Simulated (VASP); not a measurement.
Wanted: the native input for a VASP 6.6.1 run.

| Item | Value |
| --- | --- |
| Task | single point |
| Functional | PBEsol |
| Potentials or basis | VASP PAW PBE potentials, release 64 (Al) |
| Cutoff | 520 eV |
| k mesh | 3 × 3 × 1 |
| Occupations | gaussian, width 0.15 eV |
| Spin | no spin polarisation |
| Dipole correction | no |
| Further INCAR settings | ALGO = Normal; EDIFF = 1e-06; NBANDS = 32 |

The structure of Al lies in POSCAR:

```
Al
1.0
    5.7275650000      0.0000000000      0.0000000000
    2.8637820000      4.9602170000      0.0000000000
    0.0000000000      0.0000000000     17.6765370000
Al
13
Direct
    0.1666666208      0.1666667003      0.0565721668
    0.6666667081      0.1666667003      0.0565721668
    0.1666666712      0.6666665995      0.0565721668
    0.6666667585      0.6666665995      0.0565721668
   -0.1667500509      0.3335081913      0.1892194155
    0.3315119744      0.3366211599      0.1878442593
   -0.1675119322      0.8356388440      0.1880308343
    0.3316650451      0.8357989177      0.1880370007
    0.0009237606     -0.0019858002      0.3221305734
    0.4943018098      0.0113410361      0.3280235263
   -0.0102810283      0.5002033177      0.3179533412
    0.5094586953      0.5004885875      0.3178764031
    0.1892748525      0.6198498977      0.4386830973
```

The input as run:

INCAR

```
PREC = Accurate
ENCUT = 520
EDIFF = 1E-6
ISMEAR = 0
SIGMA = 0.15
LREAL = F
LASPH = T
NELM = 80
ALGO = Normal
ISIF = 2
LWAVE = F
LCHARG = F
GGA = PS
NBANDS = 32
```

KPOINTS

```
regular mesh
0
Gamma
  3 3 1
```

Potentials or basis: VASP PAW PBE potentials, release 64 (Al).

Run with:

```console
$ cat potpaw_PBE.64/Al/POTCAR > POTCAR
$ mpirun -np 1 vasp_std > vasp.out
```

It gave:

```yaml
Largest_force: 0.163 eV/Å
Band_gap_on_the_k_mesh: zero (an odd number of electrons rules out a gap without spin polarisation)
```

Caveat: the k points lie up to 0.42 Å⁻¹ apart, too coarse for converged energies and pressures of a metal; there is no dipole correction, which matters where the two faces differ; the PAW data sets were made with another functional, which shifts forces and pressure a little.

Run time: 2.1 min on 1 thread of AMD EPYC 9R45 (Zen 5), with other jobs on the host, peak memory 0.57 GiB.
